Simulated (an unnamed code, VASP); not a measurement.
# HF in VASP and in the unnamed code

File INCAR:

```
SYSTEM = HF
PREC     = Accurate       ! precision mode
ENCUT    = 520            ! plane-wave cutoff, eV
EDIFF    = 1E-7           ! SCF threshold, eV
ISMEAR   = 0              ! smearing method
SIGMA    = 0.01           ! smearing width, eV
LREAL    = .FALSE.        ! projectors in reciprocal space
LASPH    = .TRUE.         ! aspherical terms in the spheres
NELM     = 120            ! most SCF steps
ALGO     = Normal         ! electronic algorithm
ISIF     = 2              ! what is computed and relaxed
LWAVE    = .FALSE.        ! write WAVECAR
LCHARG   = .FALSE.        ! write CHGCAR
GGA      = PE             ! functional
IVDW     = 12             ! dispersion correction
IBRION   = 2              ! ionic algorithm
NSW      = 60             ! ionic steps
EDIFFG   = -0.01          ! ionic threshold
GGA_COMPAT= .FALSE.      
NELMIN   = 4            
NELMDL   = -8
```

The input KPOINTS:

```
regular mesh
0
G
  1 1 1
  0 0 0
```

The input POSCAR:

```
HF
1.0
   11.0000000000      0.0000000000      0.0000000000
    0.0000000000     11.5000000000      0.0000000000
    0.0000000000      0.0000000000     12.0000000000
F H
1 1
Direct
    0.5000000000      0.5000000000      0.5389121250
    0.5000000000      0.5000000000      0.4610878750
```

Input for the unnamed code:

```yaml
crystal:
  lattice:
    - [11.0, 0.0, 0.0]
    - [0.0, 11.5, 0.0]
    - [0.0, 0.0, 12.0]
  atoms:
    - { symbol: F, position: [0.5, 0.5, 0.538912125] }
    - { symbol: H, position: [0.5, 0.5, 0.461087875] }
scf:
  occupations: { method: fixed }
output:
  forces: true
  write_density: true
  write_potential: true
  elf: true
  volumetric_format: npy
hamiltonian:
  xc: pbe
  dispersion: d3bj
kpoints:
  mp_grid: { grid: [1, 1, 1] }
relax:
  f_tol: 0.01
  max_steps: 40
```

Alike in both runs: task relaxation of the atoms; functional PBE; dispersion D3(BJ); k mesh 1 × 1 × 1; no spin polarisation.

```csv
,VASP,unnamed code
version,VASP 6.6.1,unnamed code
potentials or method,"VASP PAW PBE potentials, release 64 (F, H)","scalar-relativistic, plane waves, PAW"
plane-wave cutoff (eV),520,420
occupations,"gaussian, width 0.01 eV",fixed
valence electrons in the cell,8,8
```

```tsv
	VASP	unnamed code	unnamed code less VASP
gap on the k mesh at the Fermi level, each at its own relaxed structure (eV)	8.50	8.56	+0.061
```

The unnamed code's warnings: xc potential rough in thin density.

Run times:

|  | VASP | unnamed code |
| --- | --- | --- |
| wall time | not given | 6.2 s |
| run on | 1 core | 4 threads |
| processor | AMD EPYC (Zen 3) | Arm Neoverse N1 |
| launch command | `mpirun -np 1 vasp_gam > vasp.out` | `dft run input.yaml --threads 4 --pin off --max-ram 6144MiB --backend cpu --events-out ev --progress --plain --runs-dir out` |

Each time is that of a single run on a host shared with other jobs, which can slow it. The unnamed code's time covers its whole relaxation, of 3 steps. The unnamed code was a development build. These times show the scale of the cost.
